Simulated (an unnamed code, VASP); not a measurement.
ZrO2 in VASP and in the unnamed code

```xyz
24
Lattice="5.2188 0.0000 0.0000 0.0000 5.3104 0.0000 0.0000 0.0000 10.2164" Properties=species:S:1:pos:R:3 pbc="T T T"
Zr    2.8231    4.4670    1.4114
Zr    5.0052    1.8118    1.4114
Zr    2.3958    1.8118    3.6968
Zr    0.2136    4.4670    3.6968
Zr    5.0052    0.8434    6.5196
Zr    2.8231    3.4986    6.5196
Zr    2.3958    0.8434    8.8049
Zr    0.2136    3.4986    8.8049
O     4.3558    3.5573    0.3454
O     3.4724    0.9021    0.3454
O     1.2990    0.4626    2.2943
O     1.3104    3.1178    2.2943
O     3.9085    0.4626    2.8138
O     3.9198    3.1178    2.8138
O     0.8630    0.9021    4.7628
O     1.7464    3.5573    4.7628
O     3.4724    1.7531    5.4535
O     4.3558    4.4083    5.4535
O     1.2990    2.1926    7.4025
O     1.3104    4.8478    7.4025
O     3.9085    2.1926    7.9220
O     3.9198    4.8478    7.9220
O     0.8630    1.7531    9.8710
O     1.7464    4.4083    9.8710
```

Alike in both runs: task electric field gradients; functional PBE; k mesh 5 × 5 × 3; occupations fermi-dirac, width 0.02 eV; no spin polarisation.

|  | VASP | unnamed code |
| --- | --- | --- |
| version | VASP 6.6.1 | unnamed code |
| potentials or method | VASP PAW PBE potentials, release 64 (Zr_sv, O) | plane-wave PAW, scalar-relativistic |
| plane-wave cutoff (eV) | 520 | 420 |
| valence electrons in the cell | 192 | 192 |

VASP gave:

* gap on the k mesh at the Fermi level (eV): 3.63
* pressure (GPa): 3.8
* traceless stress, the component that is largest in VASP (GPa): 0.11
* rms of the force components (eV/Å): 0.032
* size of Vzz on the site where it differs most (V/Å²): 10.6

**Question.** Estimate the unnamed code's values.

**Answer.** gap on the k mesh at the Fermi level (eV): 3.63; pressure (GPa): 3.4; traceless stress, the component that is largest in VASP (GPa): 0.07; rms of the force components (eV/Å): 0.026; size of Vzz on the site where it differs most (V/Å²): 11.7.

Atom by atom the forces differ by 0.009 eV/Å (rms over components).

Run times:

|  | VASP | unnamed code |
| --- | --- | --- |
| wall time | not given | 21 s |
| run on | 1 core | 1 thread |
| processor | Intel Xeon Platinum 8259CL (Skylake/Cascade Lake) | AMD EPYC 9R45 (Zen 5) |
| launch command | `mpirun -np 1 vasp_std > vasp.out` | `dft run input.yaml --threads 1 --pin off --max-ram 2560MiB --backend cpu --events-out ev --progress --plain --runs-dir out` |

Each time is that of a single run on a shared host, so it is rough. A run may also have computed things that aren't shown. The unnamed code was a development build. These times show the scale of the cost.
